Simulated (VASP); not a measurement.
Crystal: Al3GaN4.

```
Al Ga N
1.0
     3.11666    0.00000    0.00000
     0.00000    3.11666    0.00000
     0.00000    0.00000    8.77112
Al Ga N
3 1 4
Cartesian
  1.5583 1.5583 6.6162
  0.0000 0.0000 4.3856
  1.5583 1.5583 2.1549
  0.0000 0.0000 0.0000
  0.0000 0.0000 2.1898
  1.5583 1.5583 0.0000
  0.0000 0.0000 6.5813
  1.5583 1.5583 4.3856
```

| Quantity | Value |
| --- | --- |
| Program | VASP 6.6.1 |
| Task | relaxation of cell and atoms |
| Functional | PBEsol |
| Potentials or basis | VASP PAW PBE potentials, release 64 (Al, Ga_d, N) |
| Cutoff | 600 eV |
| k mesh | 6 × 6 × 4 |
| Occupations | fermi-dirac, width 0.03 eV |
| Spin | no spin polarisation |

At the start: pressure -35.2 GPa; volume 10.65 Å³/atom.

How do energy, volume and symmetry change on relaxing?

Over 11 steps the energy falls by 283.3 meV/atom and the volume is 8.57 Å³/atom (-19.5 %); space group P4/mmm (No. 123, to 0.1 Å) before and after.

Step by step:
```csv
step,energy change (eV),largest force (eV/Å),pressure (GPa),volume (Å³)
1,0.0000,0.3379,-35.20,85.20
2,-0.9756,0.8135,49.43,59.48
3,-2.2112,0.6295,-0.70,68.83
4,-2.2118,0.6354,0.44,68.52
5,-2.2525,0.2790,0.55,68.42
6,-2.2654,0.1098,0.91,68.32
7,-2.2654,0.1030,0.94,68.32
8,-2.2653,0.0794,-1.05,68.86
9,-2.2666,0.0149,-0.07,68.57
10,-2.2666,0.0160,-0.05,68.57
11,-2.2666,0.0082,0.11,68.54
```

Final structure:
```yaml
crystal:
  lattice:
    - [2.89236, 0.00000, 0.00000]
    - [0.00000, 2.89236, 0.00000]
    - [0.00000, 0.00000, 8.19334]
  atoms:
    - { symbol: Al, position: [0.50000, 0.50000, 0.74648] }
    - { symbol: Al, position: [0.00000, 0.00000, 0.50000] }
    - { symbol: Al, position: [0.50000, 0.50000, 0.25352] }
    - { symbol: Ga, position: [0.00000, 0.00000, 0.00000] }
    - { symbol: N, position: [0.00000, 0.00000, 0.25551] }
    - { symbol: N, position: [0.50000, 0.50000, 0.00000] }
    - { symbol: N, position: [0.00000, 0.00000, 0.74449] }
    - { symbol: N, position: [0.50000, 0.50000, 0.50000] }
```

Caveat: the volume moved by over 15 % at a fixed basis, so the end points are rough; the PAW data sets were made with another functional, which shifts forces and pressure a little.

Time and hardware: the PBEsol cell relaxation behind this (8 atoms in its input) took 13 min of wall time on one MPI rank of AMD EPYC 7R43 (Zen 3). Launch command: `mpirun -np 1 vasp_std > vasp.out`. The host was shared with other jobs, which can slow a run.
